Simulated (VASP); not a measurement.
A run of VASP 6.6.1 is set up as follows.

Contents of INCAR:

```
ALGO = Normal ; EDIFF = 1E-6
ENCUT = 600 ; GGA = PS
GGA_COMPAT = F ; ISIF = 2
ISMEAR = -1 ; LASPH = T
LCHARG = F ; LREAL = F
LWAVE = F ; NBANDS = 15
NELM = 120 ; PREC = Accurate
SIGMA = 0.05
```

Contents of KPOINTS:

```
k-points
0
Gamma
  9 9 9
```

Contents of POSCAR:

```
YN
1.0
    0.0000000000      2.4061606274      2.4061606274
    2.4061606274      0.0000000000      2.4061606274
    2.4061606274      2.4061606274      0.0000000000
Y N
1 1
Direct
    0.0000000000      0.0000000000      0.0000000000
    0.5000000000      0.5000000000      0.5000000000
```

Potentials or basis: VASP PAW PBE potentials, release 64 (Y_sv, N).

Run with:

```bash
$ cat potpaw_PBE.64/Y_sv/POTCAR potpaw_PBE.64/N/POTCAR > POTCAR
$ mpirun -np 1 vasp_std > vasp.out
```

Problem. Predict the band gap on the k mesh.

Solution. 0.08 eV, indirect (least direct gap 0.45 eV).

Problem. What does it give for the pressure?

Solution. 4.7 GPa.

Caveat: the PAW data sets were made with another functional, which shifts forces and pressure a little. A k mesh can miss the band edges.

Run time: the PBEsol single point behind this (2 atoms in its input) needed 24 s (wall time) on one MPI rank of Intel Xeon Platinum 8488C (Sapphire Rapids). The host was shared with other jobs, which can slow a run.
